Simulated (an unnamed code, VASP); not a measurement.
## TaTe in VASP and in the unnamed code

Contents of POSCAR:

```
TaTe
1.0
    0.0000000000      3.1328580000      3.1328580000
    3.1328580000      0.0000000000      3.1328580000
    3.1328580000      3.1328580000      0.0000000000
Te Ta
1 1
Direct
    0.0000000000      0.0000000000      0.0000000000
    0.2500000000      0.2500000000      0.2500000000
```

INCAR.step1

```
SYSTEM = TaTe
PREC = Accurate
ENCUT = 550
ISMEAR = -1
SIGMA = 0.1
LREAL = .FALSE.
LASPH = .TRUE.
NELM = 120
NBANDS = 16
GGA = PE
ALGO = Normal
EDIFF = 1E-5
LWAVE = .TRUE.
LCHARG = .FALSE.
GGA_COMPAT = .FALSE.
```

File INCAR.step2:

```
SYSTEM = TaTe
PREC = Accurate
ENCUT = 550
EDIFF = 1E-6
ISMEAR = -1
SIGMA = 0.1
LREAL = .FALSE.
LASPH = .TRUE.
NELM = 120
ALGO = Normal
ISIF = 2
LWAVE = .FALSE.
LCHARG = .FALSE.
METAGGA = R2SCAN
LMIXTAU = .TRUE.
NBANDS = 16
ISTART = 1
GGA_COMPAT = .FALSE.
```

KPOINTS

```
regular mesh
0
G
  9 9 9
  0 0 0
```

Input for the unnamed code:

```yaml
crystal:
  lattice:
    - [0.0, 3.132858, 3.132858]
    - [3.132858, 0.0, 3.132858]
    - [3.132858, 3.132858, 0.0]
  atoms:
    - { symbol: Te, position: [0.0, 0.0, 0.0] }
    - { symbol: Ta, position: [0.25, 0.25, 0.25] }
  symmetry: { tolerance: 0.0003 }
kpoints:
  mp_grid: { grid: [9, 9, 9], shift: [0, 0, 0] }
  band_path:
    path:
      - [0.0, 0.0, 0.0]
      - [-0.5, -0.5, 0.0]
      - [-0.375, -0.375, 0.25]
      - [-0.375, 0.0, 0.375]
      - [0.0, 0.0, 0.0]
      - [0.0, 0.0, 0.5]
      - [-0.5, -0.25, 0.25]
      - [-0.5, -0.5, 0.0]
    npoints: 8
magnetization:
  spin_polarized: false
scf:
  occupations: { method: fermi_dirac }
  lower_state_search: "off"
  max_iter: 200
hamiltonian:
  pseudopotentials: { kind: paw }
  xc: r2scan
basis:
  ecutwfc: 500
  fft_grid_basis: typed
output:
  forces: true
  stress: true
  eigenvalues: true
  bader: true
  populations: true
  elf: true
  write_potential: true
  volumetric_format: npy
  dos:
    e_range: [-12, 8]
    de: 0.05
    projected: { site_lists: { Ta: [Ta], Te: [Te] } }
checkpoint:
  read: saved_state
```

Alike in both runs: task single point; functional r2SCAN; k mesh 9 × 9 × 9; no spin polarisation.

|  | VASP | unnamed code |
| --- | --- | --- |
| version | VASP 6.6.1 | unnamed code |
| potentials or method | VASP PAW PBE potentials, release 64 (Te, Ta_pv), cutoff 550 eV | PAW plane waves |
| occupations | fermi-dirac, width 0.1 eV | fermi-dirac |
| valence electrons in the cell | 17 | 29 |

```tsv
	VASP	unnamed code	unnamed code less VASP
pressure (GPa)	-1.6	-1.6	-0.01
```

VASP's potentials were made for PBE, not for r2SCAN. VASP's potentials hold 17 valence electrons a cell and the unnamed code's 29, so a difference there can come from the potentials and not from the codes.

Neither program's run includes spin-orbit coupling.
